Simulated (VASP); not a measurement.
# FeRu (P-6m2) in VASP: a series of runs

Runs on FeRu. Level: LDA. Tasks: single point.

Everything below comes from runs of VASP 6.6.1. Logs are shortened: lines on timing, memory, paths and dates and some standing lists are left out, and cuts for length are marked.

## (1) The cell of the first run

The structure is hexagonal, space group P-6m2 (No. 187). The conventional cell has a = 2.412 Å, b = 2.412 Å, c = 3.714 Å, α = 90.00°, β = 90.00°, γ = 120.00°. Within 3.1 Å of Fe (site symmetry -6m2) lie 6 Ru at 2.32 Å and 6 Fe at 2.41 Å. Ru (site symmetry -6m2) has 6 Fe at 2.32 Å and 6 Ru at 2.41 Å within 3.1 Å.

## (2) Single point, LDA (9.36 Å³/atom)

File INCAR:

```
SYSTEM = FeRu
PREC = Accurate
ENCUT = 690
EDIFF = 1E-6
ISMEAR = -1
SIGMA = 0.05
LREAL = .False.
LASPH = .True.
NELM = 120
ALGO = Normal
ISIF = 2
LWAVE = .False.
LCHARG = .False.
NBANDS = 23
GGA_COMPAT = .False.
```

File KPOINTS:

```
regular mesh
0
Gamma
  12 12 7
  0 0 0
```

File POSCAR:

```
FeRu
1.0
    2.4117691133      0.0000000000      0.0000000000
   -1.2058845566      2.0886533202      0.0000000000
    0.0000000000      0.0000000000      3.7144099010
Fe Ru
1 1
Direct
    0.0000000000      0.0000000000      0.5000000000
    0.6666666667      0.3333333333      0.0000000000
```

Potentials or basis: VASP PAW LDA potentials, release 64 (Fe_sv, Ru_sv).

On the command line:

```bash
$ cat potpaw_LDA.64/Fe_sv/POTCAR potpaw_LDA.64/Ru_sv/POTCAR > POTCAR
$ mpirun -np 1 vasp_std > vasp.out
```

OUTCAR:

```text
SYSTEM = FeRu
   PREC = Accurate
   ENCUT = 690
   EDIFF = 1E-6
   ISMEAR = -1
   LREAL = .False.
   LASPH = .True.
   NELM = 120
   ISIF = 2

 ion  position               nearest neighbor table
   1  0.000  0.000  0.500-   2 2.32   2 2.32   2 2.32   2 2.32   2 2.32   2 2.32
   2  0.667  0.333  0.000-   1 2.32   1 2.32   1 2.32   1 2.32   1 2.32   1 2.32

  LATTYP: Found a hexagonal cell.
 ALAT       =     2.4117691133
 C/A-ratio  =     1.5401183639

  Lattice vectors:

 A1 = (   2.4117691133,   0.0000000000,   0.0000000000)
 A2 = (  -1.2058845566,   2.0886533202,   0.0000000000)
 A3 = (   0.0000000000,   0.0000000000,   3.7144099010)

Analysis of symmetry for initial positions (statically):
=====================================================================
 Subroutine PRICEL returns:
 Original cell was already a primitive cell.

 Routine SETGRP: Setting up the symmetry group for a
 hexagonal supercell.

 Subroutine GETGRP returns: Found 12 space group operations
 (whereof 12 operations were pure point group operations)
 out of a pool of 24 trial point group operations.

The static configuration has the point symmetry D_3h.

Analysis of symmetry for dynamics (positions and initial velocities):
=====================================================================
 Subroutine PRICEL returns:
 Original cell was already a primitive cell.

 Routine SETGRP: Setting up the symmetry group for a
 hexagonal supercell.

 Subroutine GETGRP returns: Found 12 space group operations
 (whereof 12 operations were pure point group operations)
 out of a pool of 24 trial point group operations.

The dynamic configuration has the point symmetry D_3h.

 Subroutine INISYM returns: Found 12 space group operations
 (whereof 12 operations are pure point group operations),
 and found     1 'primitive' translations

----------------------------------------------------------------------------------------

                                     Primitive cell

  volume of cell :      18.7108

  direct lattice vectors                    reciprocal lattice vectors
     2.411769113  0.000000000  0.000000000     0.414633389  0.239388699  0.000000000
    -1.205884557  2.088653320  0.000000000     0.000000000  0.478777397  0.000000000
     0.000000000  0.000000000  3.714409901     0.000000000  0.000000000  0.269221768

  length of vectors
[... 71 lines left out ...]
   NGXF,Y,Z  is equivalent  to a cutoff of  33.09, 33.09, 28.64 a.u.
 SYSTEM =  FeRu
   PREC   = accura    normal or accurate (medium, high low for compatibility)
   ISTART =      0    job   : 0-new  1-cont  2-samecut
   ICHARG =      2    charge: 1-file 2-atom 10-const
   ISPIN  =      1    spin polarized calculation?
   LNONCOLLINEAR =      F non collinear calculations
   LSORBIT =      F    spin-orbit coupling
   LASPH  =      T    aspherical Exc in radial PAW
   ENCUT  =  690.0 eV  50.71 Ry    7.12 a.u.   5.17  5.17  7.96*2*pi/ulx,y,z
   NELM   =    120;   NELMIN=  2; NELMDL= -5     # of ELM steps
   EDIFF  = 0.1E-05   stopping-criterion for ELM
   LREAL  =      F    real-space projection
   EDIFFG = 0.1E-04   stopping-criterion for IOM
   NSW    =      0    number of steps for IOM
   IBRION =     -1    ionic relax: 0-MD 1-quasi-New 2-CG
   NFREE  =      0    steps in history (QN), initial steepest desc. (CG)
   ISIF   =      2    stress and relaxation
   ISYM   =      2    0-nonsym 1-usesym 2-fastsym
   POTIM  = 0.5000    time-step for ionic-motion
   TEBEG  =    0.0;   TEEND  =   0.0 temperature during run
   PSTRESS=    0.0 pullay stress
   NELECT =      32.0000    total number of electrons
   NUPDOWN=      -1.0000    fix difference up-down
   EMIN   =  10.00;   EMAX   =-10.00  energy-range for DOS
   EFERMI =   0.00;   METHOD = LEGACY
   ISMEAR =    -1;   SIGMA  =   0.05  broadening in eV -4-tet -1-fermi 0-gaus
   EFERMI_NEDOS =   21; number of points for ismear=-14 and -15
   IALGO  =     38    algorithm
   IMIX   =      4    mixing-type and parameters
     AMIX     =   0.40;   BMIX     =  1.00
     AMIX_MAG =   1.60;   BMIX_MAG =  1.00
  volume/ion in A,a.u.               =       9.36        63.13
  Fermi-wavevector in a.u.,A,eV,Ry     =   1.957766  3.699642 52.149076  3.832849
  Thomas-Fermi vector in A             =   2.983557
   LORBIT       =      0    0 simple, 1 ext, 2 COOP (PROOUT), +10 PAW based schemes
   GGA     = CA    functional components
   LHFCALC =     F    Hartree Fock is set to
   AEXX    =    0.0000 exact exchange contribution
   IVDW    =     0    specifies the selected vdW correction
   LEPSILON=     F    determine dielectric tensor
   LRPA    =     F    only Hartree local field effects (RPA)
 non-spin polarized calculation
  energy-cutoff  :      690.00
  volume of cell :       18.71
 maximum number of plane-waves:       779
 NGX is ok and might be reduce to    24
   NGX = 11   NGY = 11   NGZ = 15

 number of electron      32.0000010 magnetization

 Free energy of the ion-electron system (eV)
  ---------------------------------------------------
  ext. energy  EPLUGINS =         0.00000000
  ---------------------------------------------------
  free energy    TOTEN  =       -18.74006251 eV

  energy without entropy =      -18.72585381  energy(sigma->0) =      -18.73295816

 E-fermi :  19.5692     XC(G=0): -16.2151

 val. band max:       19.5616030831   @ k =   0.3333   0.0000   0.0000
 cond. band min:      19.5757865974   @ k =   0.3333   0.0000   0.1429
 fundamental gap:      0.0141835144
 Fermi energy:        19.5692414822

 k-point     1 :       0.0000    0.0000    0.0000
  band No.  band energies     occupation
      1     -66.8291      2.00000
      2     -53.7634      2.00000
      3     -33.6772      2.00000
      4     -33.1075      2.00000
      5     -33.1075      2.00000
      6     -23.9429      2.00000
[... 613 lines left out ...]
     22      34.7348      0.00000
     23      38.1030      0.00000

 [... further k-points ...]
[... 5 lines left out ...]
  --------------------------------------------------------------------------------------
  -------------------------------------------------------------------------------------
  Total       13.1920358     13.1920358     13.8175223      0.0000000      0.0000000     -0.0000000
  in kB     1129.6150887   1129.6150887   1183.1746024      0.0000000      0.0000000     -0.0000000
  external PRESSURE =    1147.4682599 kB  Pullay stress =       0.0000000 kB

 VOLUME and BASIS-vectors are now :
 -----------------------------------------------------------------------------
  energy-cutoff  :      690.00
  volume of cell :       18.71
      direct lattice vectors                 reciprocal lattice vectors
     2.411769113  0.000000000  0.000000000     0.414633389  0.239388699  0.000000000
    -1.205884557  2.088653320  0.000000000     0.000000000  0.478777397  0.000000000
     0.000000000  0.000000000  3.714409901     0.000000000  0.000000000  0.269221768

 POSITION                                       TOTAL-FORCE (eV/Angst)
 -----------------------------------------------------------------------------------
      0.00000      0.00000      1.85720        -0.000000      0.000000      0.000000
      1.20588      0.69622      0.00000         0.000000      0.000000      0.000000
 -----------------------------------------------------------------------------------
    total drift:                               -0.000000      0.000000      0.000000

  FREE ENERGIE OF THE ION-ELECTRON SYSTEM (eV)
  ---------------------------------------------------
  free  energy   TOTEN  =       -18.7400625135 eV

  energy  without entropy=      -18.7258538110  energy(sigma->0) =      -18.73295816
```

It took 22 s on 1 thread of AMD EPYC 9R45 (Zen 5), shared host; peak memory 0.14 GiB.

Results:

- Free energy: -18.7401 eV
- Pressure: 114.7 GPa
- Band gap on the k mesh: zero (bands 16 and 17 overlap by 2.87 eV)

Stress tensor (GPa, compression positive):
```
112.96   0.00   0.00
  0.00 112.96   0.00
  0.00   0.00 118.32
```

Caveat: the stress differs along the axes, from 113 to 118 GPa; the run has no spin polarisation.

## (3) Single point, LDA (10.09 Å³/atom)

This run uses another cell than the first one, of 10.09 Å³/atom.

File INCAR:

```
ALGO = Normal
EDIFF = 1E-6
ENCUT = 690
GGA = CA
GGA_COMPAT = False
ISIF = 2
ISMEAR = -1
LASPH = True
LCHARG = False
LREAL = False
LWAVE = False
NBANDS = 23
NELM = 120
PREC = Accurate
SIGMA = 0.05
```

File KPOINTS:

```
k-points
0
Gamma
  12 12 7
```

File POSCAR:

```
FeRu
1.0
    2.4736361305      0.0000000000      0.0000000000
   -1.2368180653      2.1422317288      0.0000000000
    0.0000000000      0.0000000000      3.8096924304
Fe Ru
1 1
Direct
    0.0000000000      0.0000000000      0.5000000000
    0.6666666667      0.3333333333      0.0000000000
```

Potentials or basis: VASP PAW LDA potentials, release 64 (Fe_sv, Ru_sv).

On the command line:

```bash
$ cat potpaw_LDA.64/Fe_sv/POTCAR potpaw_LDA.64/Ru_sv/POTCAR > POTCAR
$ mpirun -np 1 vasp_std > vasp.out
```

Run time: 30 s. Hardware: 1 thread of Intel Xeon Platinum 8488C (Sapphire Rapids), shared host; peak memory 0.17 GiB.

The run converged. Its results:

```yaml
Free_energy: -19.5417 eV
Pressure: 61.1 GPa
Band_gap_on_the_k_mesh: zero (bands 16 and 17 overlap by 2.56 eV)
```

Stress tensor (GPa, compression positive):
```
59.86  0.00  0.00
 0.00 59.86  0.00
 0.00  0.00 63.52
```

Levels at points of the mesh, in eV from the Fermi level:
```tsv
k point	band 14	band 15	band 16	band 17	band 18	band 19
(0.00, 0.00, 0.00)	-1.56	-1.56	-1.50	-1.50	1.36	1.36
(0.50, 0.00, 0.00)	-1.84	-1.26	0.75	2.03	2.81	3.85
```

Caveat: the cell stands under pressure; the run has no spin polarisation.

## (4) Single point, LDA (11.57 Å³/atom)

This run uses another cell than the first one, of 11.57 Å³/atom.

File INCAR:

```
PREC = Accurate
ENCUT = 690
EDIFF = 1E-6
ISMEAR = -1
SIGMA = 0.05
LREAL = False
LASPH = True
NELM = 120
ALGO = Normal
ISIF = 2
LWAVE = False
LCHARG = False
NBANDS = 23
GGA_COMPAT = False
```

File KPOINTS:

```
regular mesh
0
Gamma
  12 12 7
```

File POSCAR:

```
FeRu
1.0
    2.5888515596      0.0000000000      0.0000000000
   -1.2944257798      2.2420112172      0.0000000000
    0.0000000000      0.0000000000      3.9871378285
Fe Ru
1 1
Direct
    0.0000000000      0.0000000000      0.5000000000
    0.6666666667      0.3333333333      0.0000000000
```

On the command line:

```bash
$ cat potpaw_LDA.64/Fe_sv/POTCAR potpaw_LDA.64/Ru_sv/POTCAR > POTCAR
$ mpirun -np 1 vasp_std > vasp.out
```

Wall time 36 s (1 thread of AMD EPYC 9R45 (Zen 5), shared host); peak memory 0.15 GiB.

It converged, with:

| Quantity | Value |
| --- | --- |
| Free energy | -20.0234 eV |
| Pressure | -2.2 GPa |
| Band gap on the k mesh | zero (bands 16 and 17 overlap by 2.07 eV) |

Stress tensor (GPa, compression positive):
```
-2.70  0.00  0.00
 0.00 -2.70  0.00
 0.00  0.00 -1.33
```

Levels at points of the mesh, in eV from the Fermi level:
| k point | band 14 | band 15 | band 16 | band 17 | band 18 | band 19 |
| --- | --- | --- | --- | --- | --- | --- |
| (0.00, 0.00, 0.00) | -1.27 | -1.27 | -1.23 | -1.23 | 1.11 | 1.11 |
| (0.50, 0.00, 0.00) | -1.55 | -1.08 | 0.60 | 1.63 | 2.25 | 3.15 |

Caveat: the run has no spin polarisation.

## (5) Single point, LDA, collinear spin, ferromagnetic start (11.57 Å³/atom)

This run uses another cell than the first one, of 11.57 Å³/atom.

File INCAR:

```
SYSTEM = FeRu
PREC = Accurate ; ENCUT = 690
EDIFF = 1E-6 ; ISMEAR = -1
SIGMA = 0.05 ; LREAL = .FALSE.
LASPH = .TRUE. ; NELM = 200
ALGO = Normal ; ISIF = 2
LWAVE = .FALSE. ; LCHARG = .FALSE.
ISPIN = 2 ; MAGMOM = 3 1.5
LORBIT = 11 ; LMAXMIX = 4
GGA = CA ; NBANDS = 27
GGA_COMPAT = .FALSE.
```

File KPOINTS:

```
Automatic mesh
0
G
  12 12 7
  0 0 0
```

POSCAR is that of step 4.

On the command line:

```bash
$ cat potpaw_LDA.64/Fe_sv/POTCAR potpaw_LDA.64/Ru_sv/POTCAR > POTCAR
$ mpirun -np 1 vasp_std > vasp.out
```

Wall time 2.2 min (1 thread of AMD EPYC 7R13 (Zen 3), shared host); peak memory 0.2 GiB.

It converged, with:

```yaml
Free_energy: -20.0234 eV
Pressure: -2.3 GPa
Band_gap_on_the_k_mesh: zero (filled and empty bands overlap)
Net_moment: 0.00 μB per cell
Valence_electrons_inside_the_program's_atomic_spheres: Fe 13.80; Ru 13.74
```

Stress tensor (GPa, compression positive):
```
-2.76  0.00  0.00
 0.00 -2.76  0.00
 0.00  0.00 -1.40
```

Levels at points of the mesh, in eV from the Fermi level:
Spin up:
```
           k point  band 12  band 13  band 14  band 15  band 16  band 17  band 18  band 19  band 20  band 21
(0.00, 0.00, 0.00)    -2.64    -1.66    -1.27    -1.27    -1.23    -1.23     1.11     1.11     1.30    10.41
(0.50, 0.00, 0.00)    -2.67    -2.08    -1.56    -1.08     0.60     1.63     2.25     3.14     6.12    11.30
```
Spin down:
| k point | band 12 | band 13 | band 14 | band 15 | band 16 | band 17 | band 18 | band 19 | band 20 | band 21 |
| --- | --- | --- | --- | --- | --- | --- | --- | --- | --- | --- |
| (0.00, 0.00, 0.00) | -2.64 | -1.66 | -1.26 | -1.26 | -1.23 | -1.23 | 1.11 | 1.11 | 1.30 | 10.41 |
| (0.50, 0.00, 0.00) | -2.67 | -2.08 | -1.55 | -1.07 | 0.61 | 1.63 | 2.25 | 3.15 | 6.12 | 11.30 |

Caveat: the moments typed at the start vanished in this run.

## (6) Summary

```tsv
cell	gap on the mesh (eV)	pressure (GPa)
a = 2.412, b = 2.412, c = 3.714 Å, angles 90.0, 90.0, 120.0°, 2 atoms	none	114.7
a = 2.474, b = 2.474, c = 3.810 Å, angles 90.0, 90.0, 120.0°, 2 atoms	none	61.1
a = 2.589, b = 2.589, c = 3.987 Å, angles 90.0, 90.0, 120.0°, 2 atoms	none	-2.2
```

Alike in all rows: task single point; level LDA; potentials or basis VASP PAW LDA potentials, release 64 (Fe_sv, Ru_sv); no spin polarisation; k mesh 12 × 12 × 7; cutoff (eV) 690; smearing fermi-dirac 0.05 eV.

Caveats: the run has no spin polarisation; the stress differs along the axes, from 113 to 118 GPa (at least some runs); the cell stands under pressure (at least some runs).

Total energies depend on the potentials used, so only differences within one code and one set of settings carry meaning.

The gap in the log of VASP goes by the Fermi energy; the results here count the filled bands.